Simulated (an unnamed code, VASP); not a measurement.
C in VASP and in the unnamed code

INCAR

```
PREC     = Accurate       # precision mode
ENCUT    = 1300           # plane-wave cutoff, eV
EDIFF    = 1E-6           # SCF threshold, eV
ISMEAR   = 0              # smearing method
SIGMA    = 0.05           # smearing width, eV
LREAL    = F              # projectors in reciprocal space
LASPH    = T              # aspherical terms in the spheres
NELM     = 120            # most SCF steps
ALGO     = Normal         # electronic algorithm
ISIF     = 2              # what is computed and relaxed
LWAVE    = F              # write WAVECAR
LCHARG   = F              # write CHGCAR
NBANDS   = 26             # bands
GGA_COMPAT= F
```

KPOINTS

```
regular mesh
0
Gamma
  12 12 4
```

Contents of POSCAR:

```
C
1.0
    2.5767618147      0.0000000000      0.0000000000
   -1.2883809073      2.2315411910      0.0000000000
    0.0000000000      0.0000000000      7.6392674604
C
8
Direct
    0.0000000000      0.0000000000      0.0900147857
    0.0000000000      0.0000000000      0.5900147857
    0.0000000000      0.0000000000      0.4099852143
    0.0000000000      0.0000000000      0.9099852143
    0.3333333333      0.6666666667      0.1578160184
    0.6666666667      0.3333333333      0.6578160184
    0.3333333333      0.6666666667      0.3421839816
    0.6666666667      0.3333333333      0.8421839816
```

Input for the unnamed code:

```yaml
crystal:
  lattice:
    - [2.5767618147, 0.0, 0.0]
    - [-1.2883809073, 2.231541191, 0.0]
    - [0.0, 0.0, 7.6392674604]
  atoms:
    - { symbol: C, position: [0.0, 0.0, 0.0900147857] }
    - { symbol: C, position: [0.0, 0.0, 0.5900147857] }
    - { symbol: C, position: [0.0, 0.0, 0.4099852143] }
    - { symbol: C, position: [0.0, 0.0, 0.9099852143] }
    - { symbol: C, position: [0.3333333333, 0.6666666667, 0.1578160184] }
    - { symbol: C, position: [0.6666666667, 0.3333333333, 0.6578160184] }
    - { symbol: C, position: [0.3333333333, 0.6666666667, 0.3421839816] }
    - { symbol: C, position: [0.6666666667, 0.3333333333, 0.8421839816] }
basis:
  ecutwfc: 520.0
kpoints:
  mp_grid: { grid: [12, 12, 4] }
hamiltonian:
  xc: lda
  pseudopotentials: { kind: paw, paw: { folder: soft_1 } }
scf:
  occupations: { method: gaussian, width: 0.05 }
output:
  forces: true
  stress: true
  eigenvalues: true
  write_density: true
  write_potential: true
  elf: true
  volumetric_format: npy
```

Change from the starting cell: mode 21 frozen in at -0.024 Å, strain +e along z and -e/2 along x and y -0.0700.

Alike in both runs: task single point; functional LDA; k mesh 12 × 12 × 4; occupations gaussian, width 0.05 eV; no spin polarisation.

|  | VASP | unnamed code |
| --- | --- | --- |
| version | VASP 6.6.1 | unnamed code |
| potentials or method | VASP PAW LDA potentials, release 64 (C_h) | scalar-relativistic, plane waves, PAW |
| plane-wave cutoff (eV) | 1300 | 520 |
| valence electrons in the cell | 32 | 32 |

VASP gave:

```
gap on the k mesh at the Fermi level (eV)                     : 2.77
least direct gap on the mesh (eV)                             : 3.29
pressure (GPa)                                                : 15.6
traceless stress, the component that is largest in VASP (GPa) : 111.65
rms of the force components (eV/Å)                            : 1.972
```

Problem. What did the unnamed code give for the same quantities?

Solution. gap on the k mesh at the Fermi level (eV): 2.78; least direct gap on the mesh (eV): 3.29; pressure (GPa): 14.5; traceless stress, the component that is largest in VASP (GPa): 111.35; rms of the force components (eV/Å): 1.961.

The unnamed code warns that its potentials were made for another functional, while VASP's fit it. LDA's correlation is that of Perdew and Zunger in VASP and of Perdew and Wang (1992) in the unnamed code. Atom by atom the forces differ by 0.011 eV/Å (rms over components).

Time and hardware:

- unnamed code: 6.6 s of wall time on 2 threads of an Arm Neoverse N1, started by `dft run input.yaml --threads 2 --pin off --max-ram 4096MiB --backend cpu --events-out ev --progress --plain --runs-dir out`.

Each run was timed once on a shared host, so it is rough. A time includes anything else that the run computed. The unnamed code was a development build. These times show the scale of the cost.
